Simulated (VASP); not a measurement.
Input of a VASP 6.6.1 run:

INCAR

```
PREC = Accurate ; ENCUT = 500
EDIFF = 1E-7 ; ISMEAR = -1
SIGMA = 0.05 ; LREAL = F
LASPH = T ; NELM = 120
ALGO = Normal ; ISIF = 3
LWAVE = F ; LCHARG = F
IBRION = 2 ; NSW = 60
EDIFFG = -0.01 ; GGA_COMPAT = F
NELMIN = 4 ; KPAR = 8
```

The input KPOINTS:

```
Automatic mesh
0
Gamma
  8 8 8
```

File POSCAR:

```
InSe
1.0
    2.0000000000      1.1547005384      8.4400000000
   -2.0000000000      1.1547005384      8.4400000000
    0.0000000000     -2.3094010768      8.4400000000
In Se
2 2
Direct
    0.8886000000      0.8886000000      0.8886000000
    0.0000000000      0.0000000000      0.0000000000
    0.1719000000      0.1719000000      0.1719000000
    0.3835000000      0.3835000000      0.3835000000
```

Potentials or basis: VASP PAW LDA potentials, release 64 (In_d, Se).

Command:

```sh
$ cat potpaw_LDA.64/In_d/POTCAR potpaw_LDA.64/Se/POTCAR > POTCAR
$ mpirun -np 8 vasp_std > vasp.out
```

**Question.** Estimate the band gap on the k mesh.

**Answer.** 0.21 eV.

**Question.** What does it give for the space group after relaxing (to 0.1 Å)?

**Answer.** R3m (No. 160).

**Question.** Predict the relaxed volume.

**Answer.** 27.82 Å³/atom.

Forces on the atoms (eV/Å):
```
In   0.000  0.000  0.006
In   0.000  0.000 -0.003
Se   0.000  0.000  0.001
Se   0.000  0.000 -0.004
```

Caveat: spin-orbit coupling is left out, which moves the levels of the heavy elements. A k mesh can miss the band edges.

Time and hardware: the LDA cell relaxation behind this (4 atoms in its input) took 28 min on 8 MPI ranks of Intel Xeon Platinum 8259CL (Skylake/Cascade Lake). The host was shared with other jobs.
